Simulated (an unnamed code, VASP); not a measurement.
Two plane-wave programs on SiC

Contents of INCAR:

```
SYSTEM = SiC
PREC = Accurate
ENCUT = 520
EDIFF = 1E-6
ISMEAR = 0
SIGMA = 0.04
LREAL = .False.
LASPH = .True.
NELM = 120
ALGO = Normal
ISIF = 2
LWAVE = .False.
LCHARG = .True.
LDIPOL = .True.
IDIPOL = 3
DIPOL = 0.5 0.5 0.608
GGA = CA
LELF = .True.
LVHAR = .True.
LVACPOTAV = .True.
NBANDS = 11
GGA_COMPAT = .False.
NELMDL = -8
```

The input KPOINTS:

```
regular mesh
0
Gamma
  12 12 1
  0 0 0
```

POSCAR

```
SiC
1.0
    3.1101525715      0.0000000000      0.0000000000
   -1.5550762857      2.6934711365      0.0000000000
    0.0000000000      0.0000000000     18.0000000000
Si C
1 1
Direct
    0.0000000000      0.0000000000      0.6074550827
    0.6666666667      0.3333333333      0.6077715687
```

Input for the unnamed code:

```yaml
crystal:
  lattice:
    - [3.1101525715, 0.0, 0.0]
    - [-1.5550762857, 2.6934711365, 0.0]
    - [0.0, 0.0, 18.0]
  atoms:
    - { symbol: Si, position: [0.0, 0.0, 0.6074550827] }
    - { symbol: C, position: [0.6666666667, 0.3333333333, 0.6077715687] }
basis:
  ecutwfc: 420
kpoints:
  mp_grid: { grid: [12, 12, 1] }
hamiltonian:
  xc: lda
  pseudopotentials: { kind: paw, paw: { folder: soft_1 } }
scf:
  occupations: { method: gaussian, width: 0.04 }
  n_extra_bands: 6
  max_iter: 160
output:
  forces: true
  eigenvalues: true
  write_density: true
  write_potential: true
  elf: true
  volumetric_format: npy
efield:
  axis: 3
  dipole_correction: true
```

Alike in both runs: task single point; functional LDA; k mesh 12 × 12 × 1; occupations gaussian, width 0.04 eV; no spin polarisation.

|  | VASP | unnamed code |
| --- | --- | --- |
| version | VASP 6.6.1 | unnamed code |
| potentials or method | VASP PAW LDA potentials, release 64 (Si, C), cutoff 520 eV | scalar-relativistic, plane waves, PAW |
| valence electrons in the cell | 8 | 8 |

```tsv
	VASP	unnamed code	unnamed code less VASP
gap on the k mesh at the Fermi level (eV)	2.44	2.45	+0.012
least direct gap on the mesh (eV)	2.45	2.46	+0.012
rms of the force components (eV/Å)	0.021	0.021	+0.0001
```

The unnamed code warns that its potentials were made for another functional, while VASP's fit it. LDA's correlation is that of Perdew and Zunger in VASP and of Perdew and Wang (1992) in the unnamed code. Atom by atom the forces differ by 0.000 eV/Å (rms over components). The unnamed code's warnings: xc potential rough in thin density.

Time and hardware:

|  | unnamed code | VASP |
| --- | --- | --- |
| wall time | 2.6 s | not given |
| run on | 2 threads | 1 core |
| processor | Intel Xeon Platinum 8488C (Sapphire Rapids) | Intel Xeon 6975P-C (Granite Rapids) |
| launch command | `dft run input.yaml --threads 2 --pin off --max-ram 5120MiB --backend cpu --events-out ev --progress --plain --runs-dir out` | `mpirun -np 1 vasp_std > vasp.out` |

Each time is that of a single run on a host shared with other jobs, which can slow it. A time includes anything else that the run computed. The unnamed code was a development build.
